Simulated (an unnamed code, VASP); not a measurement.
Y2SiO: VASP beside the unnamed code

INCAR

```
SYSTEM = Y2SiO
PREC = Accurate
ENCUT = 520
EDIFF = 1E-6
ISMEAR = 0
SIGMA = 0.1
LREAL = .FALSE.
LASPH = .TRUE.
NELM = 80
ALGO = Normal
ISIF = 2
LWAVE = .FALSE.
LCHARG = .FALSE.
GGA = PE
NBANDS = 24
```

KPOINTS

```
regular mesh
0
G
  6 6 4
  0 0 0
```

POSCAR

```
Y2SiO
1.0
    3.7234594300      0.0000000000      0.0000000000
    0.0000000000      3.7234594300      0.0000000000
    0.0000000000      0.0000000000      5.5077423600
Y Si O
2 1 1
Direct
    0.0000000000      0.5000000000      0.2627377800
    0.5000000000      0.0000000000      0.7372622200
    0.0000000000      0.0000000000      0.0000000000
    0.5000000000      0.5000000000      0.5000000000
```

Input for the unnamed code:

```yaml
crystal:
  lattice:
    - [3.72345943, 0.0, 0.0]
    - [0.0, 3.72345943, 0.0]
    - [0.0, 0.0, 5.50774236]
  atoms:
    - { symbol: "Y", position: [0.0, 0.5, 0.26273778] }
    - { symbol: "Y", position: [0.5, 0.0, 0.73726222] }
    - { symbol: Si, position: [0.0, 0.0, 0.0] }
    - { symbol: O, position: [0.5, 0.5, 0.5] }
basis:
  ecutwfc: 420
kpoints:
  mp_grid: { grid: [6, 6, 4] }
hamiltonian:
  xc: pbe
scf:
  occupations: { method: gaussian, width: 0.1 }
  lower_state_search: "off"
output:
  forces: true
  stress: true
  eigenvalues: true
```

Alike in both runs: task single point; functional PBE; k mesh 6 × 6 × 4; occupations gaussian, width 0.1 eV; no spin polarisation.

|  | VASP | unnamed code |
| --- | --- | --- |
| version | VASP 6.6.1 | unnamed code |
| potentials or method | VASP PAW PBE potentials, release 64 (Y_sv, Si, O) | scalar-relativistic, plane waves, PAW |
| plane-wave cutoff (eV) | 520 | 420 |
| valence electrons in the cell | 32 | 32 |

The unnamed code gave:

| Item | Value |
| --- | --- |
| gap on the k mesh at the Fermi level (eV) | none |
| rms of the force components (eV/Å) | 2.097 |

Estimate VASP's values.

gap on the k mesh at the Fermi level (eV): none; rms of the force components (eV/Å): 2.101.

Atom by atom the forces differ by 0.004 eV/Å (rms over components). A gap of «none» marks a metal or a gap that the smearing closes.

Run times:

- unnamed code: 6.9 s of wall time on 1 thread of an AMD EPYC (Zen 3), started by `dft run input.yaml --threads 1 --pin off --max-ram 2560MiB --backend cpu --events-out ev --progress --plain --runs-dir out`.

Each run was timed once on a host shared with other jobs, which can slow it. A run may also have computed things that aren't shown. The unnamed code was a development build. These times show the scale of the cost.
